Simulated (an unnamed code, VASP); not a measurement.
Two plane-wave programs on Ca2Si3N3

```
Ca Si N
1.0
     3.51062    2.02705    2.81526
    -3.51045    2.02458    2.81677
    -0.00204   -4.04836    2.81374
Ca Si N
2 3 3
Direct
  0.82016 0.81975 0.81982
  0.18000 0.17998 0.18030
  0.30677 0.50001 0.69326
  0.69323 0.30675 0.50000
  0.49999 0.69335 0.30666
  0.69268 0.00003 0.30742
  0.30709 0.69286 0.99991
  0.00008 0.30729 0.69262
```

Change from the starting cell: cell x1, atoms moved at random (sigma 0.1 Å) and cell strained at random (1.5 %), then relaxed without symmetry.

Alike in both runs: functional PBE; k mesh 6 × 6 × 6; occupations gaussian, width 0.2 eV; no spin polarisation.

The unnamed code relaxed the structure, and its values are those at the end. VASP's run is a single point on that final structure, the one shown.

|  | VASP | unnamed code |
| --- | --- | --- |
| version | VASP 6.6.1 | unnamed code |
| potentials or method | VASP PAW PBE potentials, release 64 (Ca_sv, Si, N) | scalar-relativistic, plane waves, PAW |
| plane-wave cutoff (eV) | 520 | 420 |
| valence electrons in the cell | 47 | 47 |

```csv
,VASP,unnamed code,unnamed code less VASP
gap on the k mesh at the Fermi level (eV),none,none,-
pressure (GPa),0.1,0.0,-0.06
rms of the force components (eV/Å),0.010,0.004,-0.0060
```

A gap of «none» marks a metal or a gap that the smearing closes. The functional is the same, so the differences come from potentials, cutoffs and numerics.

Cost of the runs:

|  | unnamed code | VASP |
| --- | --- | --- |
| wall time | 271 s | not given |
| run on | 1 thread | 1 core |
| processor | Intel Xeon Platinum 8488C (Sapphire Rapids) | Intel Xeon 8259CL |
| launch command | `dft run input.yaml --threads 1 --pin off --max-ram 2560MiB --backend cpu --events-out ev --progress --plain --runs-dir out` | `mpirun -np 1 vasp_std > vasp.out` |

Each run was timed once on a host shared with other jobs, which can slow it. The unnamed code's time covers its whole relaxation, of 7 steps. The unnamed code was a development build.
